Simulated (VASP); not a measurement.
# Sr (Fm-3m) in VASP: further runs, part 2 of 2

VASP 6.6.1. The steps go on from the part before.

### 5 Relaxation of cell and atoms, PBEsol

This run uses another cell than the first one, of 51.79 Å³/atom.

INCAR

```
PREC = Accurate
ENCUT = 600
EDIFF = 1E-6
ISMEAR = -1
SIGMA = 0.15
LREAL = False
LASPH = True
NELM = 100
ALGO = Normal
ISIF = 3
LWAVE = False
LCHARG = False
GGA = PS
IBRION = 2
NSW = 80
EDIFFG = -0.001
```

KPOINTS

```
regular mesh
0
Gamma
  12 12 12
```

POSCAR

```
Sr
1.0
    0.0000000000      2.9584257833      2.9584257833
    2.9584257833      0.0000000000      2.9584257833
    2.9584257833      2.9584257833      0.0000000000
Sr
1
Direct
    0.0000000000      0.0000000000      0.0000000000
```

Potentials or basis: VASP PAW PBE potentials, release 64 (Sr_sv).

Command:

```sh
$ cat potpaw_PBE.64/Sr_sv/POTCAR > POTCAR
$ mpirun -np 1 vasp_std > vasp.out
```

OUTCAR:

```text
PREC = Accurate
   ENCUT = 600
   EDIFF = 1E-6
   ISMEAR = -1
   LREAL = False
   LASPH = True
   NELM = 100
   ISIF = 3
   GGA = PS
   IBRION = 2
   NSW = 80
   EDIFFG = -0.001

 ion  position               nearest neighbor table
   1  0.000  0.000  0.000-

  LATTYP: Found a face centered cubic cell.
 ALAT       =     5.9168515666

  Lattice vectors:

 A1 = (   0.0000000000,   2.9584257833,   2.9584257833)
 A2 = (   2.9584257833,   0.0000000000,   2.9584257833)
 A3 = (   2.9584257833,   2.9584257833,   0.0000000000)

Analysis of symmetry for initial positions (statically):
=====================================================================
 Subroutine PRICEL returns:
 Original cell was already a primitive cell.

 Routine SETGRP: Setting up the symmetry group for a
 face centered cubic supercell.

 Subroutine GETGRP returns: Found 48 space group operations
 (whereof 48 operations were pure point group operations)
 out of a pool of 48 trial point group operations.

The static configuration has the point symmetry O_h .

Analysis of symmetry for dynamics (positions and initial velocities):
=====================================================================
 Subroutine PRICEL returns:
 Original cell was already a primitive cell.

 Routine SETGRP: Setting up the symmetry group for a
 face centered cubic supercell.

 Subroutine GETGRP returns: Found 48 space group operations
 (whereof 48 operations were pure point group operations)
 out of a pool of 48 trial point group operations.

The dynamic configuration has the point symmetry O_h .

 Subroutine INISYM returns: Found 48 space group operations
 (whereof 48 operations are pure point group operations),
 and found     1 'primitive' translations

----------------------------------------------------------------------------------------

[... 124 lines left out ...]
  volume of cell :       51.79
 maximum number of plane-waves:      1759
 NGX is ok and might be reduce to    36

--------------------------------------- Ionic step        1  -------------------------------------------

 number of electron      10.0000000 magnetization

 Free energy of the ion-electron system (eV)
  ---------------------------------------------------
  ext. energy  EPLUGINS =         0.00000000
  ---------------------------------------------------
  free energy    TOTEN  =        -1.88570904 eV

  energy without entropy =       -1.79064889  energy(sigma->0) =       -1.83817897

------------------------ aborting loop because EDIFF is reached ----------------------------------------

  FORCE on cell =-STRESS in cart. coord.  units (eV):
  Direction    XX          YY          ZZ          XY          YZ          ZX
  --------------------------------------------------------------------------------------
  -------------------------------------------------------------------------------------
  Total        0.0494002      0.0494002      0.0494002      0.0000000     -0.0000000     -0.0000000
  in kB        1.5283671      1.5283671      1.5283671      0.0000000     -0.0000000     -0.0000000
  external PRESSURE =       1.5283671 kB  Pullay stress =       0.0000000 kB
[... 232 lines left out ...]
--------------------------------------- Ionic step        8  -------------------------------------------

 number of electron      10.0000000 magnetization

 Free energy of the ion-electron system (eV)
  ---------------------------------------------------
  ext. energy  EPLUGINS =         0.00000000
  ---------------------------------------------------
  free energy    TOTEN  =        -1.88602390 eV

  energy without entropy =       -1.79043363  energy(sigma->0) =       -1.83822876

 E-fermi :   1.6121     XC(G=0):  -7.5756

 val. band max:        1.6009810786   @ k =  -0.3333   0.4167   0.1667
 cond. band min:       1.6474840997   @ k =  -0.3333   0.3333   0.1667
 fundamental gap:      0.0465030211
 Fermi energy:         1.6120551937

 k-point     1 :       0.0000    0.0000    0.0000
  band No.  band energies     occupation
      1     -34.7854      2.00000
      2     -16.6784      2.00000
      3     -16.6784      2.00000
      4     -16.6784      2.00000
      5      -2.0759      2.00000
      6       4.0384      0.00000
      7       4.0384      0.00000
      8       4.0384      0.00000
      9       5.5912      0.00000
[... 265 lines left out ...]
 k-point    24 :      -0.4167    0.1667    0.0000
  band No.  band energies     occupation
      1     -34.7660      2.00000
      2     -16.8910      2.00000
      3     -16.7526      2.00000
      4     -16.7188      2.00000
      5       0.8671      1.98616
      6       1.7841      0.48209
      7       3.2652      0.00003
      8       4.2173      0.00000
      9       6.3735      0.00000

 [... further k-points ...]

------------------------ aborting loop because EDIFF is reached ----------------------------------------

  FORCE on cell =-STRESS in cart. coord.  units (eV):
  Direction    XX          YY          ZZ          XY          YZ          ZX
  --------------------------------------------------------------------------------------
  -------------------------------------------------------------------------------------
  Total       -0.0002742     -0.0002742     -0.0002742      0.0000000      0.0000000     -0.0000000
  in kB       -0.0083672     -0.0083672     -0.0083672      0.0000000      0.0000000     -0.0000000
  external PRESSURE =      -0.0083672 kB  Pullay stress =       0.0000000 kB
[... 16 lines left out ...]
  FREE ENERGIE OF THE ION-ELECTRON SYSTEM (eV)
  ---------------------------------------------------
  free  energy   TOTEN  =        -1.8860238974 eV

  energy  without entropy=       -1.7904336257  energy(sigma->0) =       -1.83822876

 reached required accuracy - stopping structural energy minimisation
```

CONTCAR:

```text
Sr
   1.00000000000000
     0.0000000000000000    2.9721090139509512    2.9721090139509512
     2.9721090139509516   -0.0000000000000000    2.9721090139509512
     2.9721090139509516    2.9721090139509512   -0.0000000000000000
  Sr
     1
Direct
     0.0000000000000000    0.0000000000000000    1.0000000000000000

  0.00000000E+00  0.00000000E+00  0.00000000E+00
```

Wall time 2.5 min (1 thread of Intel Xeon 8259CL, shared host); peak memory 0.23 GiB.

Results:

- Free energy: -1.8860 eV
- Relaxed volume: 52.51 Å³/atom
- Relaxed cell: a = 4.203 Å, b = 4.203 Å, c = 4.203 Å, α = 60.00°, β = 60.00°, γ = 60.00°
- Space group after relaxing (to 0.1 Å): Fm-3m (No. 225)
- Energy gained by relaxing: 0.3 meV/atom
- Ionic steps: 8
- Pressure after relaxing: 0.0 GPa
- Band gap on the k mesh: zero (bands 5 and 6 overlap by 0.02 eV)

The path:
| step | energy change (eV) | largest force (eV/Å) | pressure (GPa) | volume (Å³) |
| --- | --- | --- | --- | --- |
| 1 | 0.0000 | 0.0000 | 0.15 | 51.79 |
| 2 | -0.0003 | 0.0000 | 0.05 | 52.16 |
| 3 | -0.0003 | 0.0000 | 0.03 | 52.28 |
| 4 | -0.0003 | 0.0000 | -0.03 | 52.53 |
| 5 | -0.0003 | 0.0000 | 0.01 | 52.42 |
| 6 | -0.0003 | 0.0000 | 0.02 | 52.45 |
| 7 | -0.0003 | 0.0000 | 0.02 | 52.49 |
| 8 | -0.0003 | 0.0000 | 0.00 | 52.51 |

Final structure:
```
Sr
1.0
     0.00000    2.97211    2.97211
     2.97211    0.00000    2.97211
     2.97211    2.97211    0.00000
Sr
1
Direct
  0.00000 0.00000 0.00000
```

Levels at points of the mesh, in eV from the Fermi level:
```tsv
k point	band 2	band 3	band 4	band 5	band 6	band 7	band 8	band 9
(0.00, 0.00, 0.00)	-18.29	-18.29	-18.29	-3.69	2.43	2.43	2.43	3.98
(0.50, 0.00, 0.00)	-18.52	-18.32	-18.32	-1.12	0.18	2.26	2.26	5.09
(0.50, 0.50, 0.00)	-18.51	-18.38	-18.38	-0.65	0.34	1.20	5.10	5.41
```

Caveat: the PAW data sets were made with another functional, which shifts forces and pressure a little.

### 6 Summary

| task | cell | k mesh | cutoff (eV) | smearing | gap on the mesh (eV) | pressure (GPa) | relaxed volume (Å³/atom) |
| --- | --- | --- | --- | --- | --- | --- | --- |
| single point | a = 4.200 Å, angles 60.0°, 1 atom | 12 × 12 × 12 | 520 | fermi-dirac 0.15 eV | none | 0.0 | - |
| relaxation of cell and atoms | relaxed from a = 4.290 Å, angles 60.0°, 1 atom | 10 × 10 × 10 | 600 | gaussian 0.01 eV | none | 0.0 | 51.80 |
| relaxation of cell and atoms | relaxed from a = 4.183 Å, angles 60.0°, 1 atom | 12 × 12 × 12 | 600 | gaussian 0.1 eV | none | 0.0 | 51.90 |
| relaxation of cell and atoms | relaxed from a = 4.184 Å, angles 60.0°, 1 atom | 12 × 12 × 12 | 600 | fermi-dirac 0.15 eV | none | 0.0 | 52.51 |

Alike in all rows: level PBEsol; potentials or basis VASP PAW PBE potentials, release 64 (Sr_sv); no spin polarisation.

Caveats: the PAW data sets were made with another functional, which shifts forces and pressure a little.

Absolute energies hang on the potentials; compare differences alone.

The gap in the log of VASP goes by the Fermi energy; the results here count the filled bands.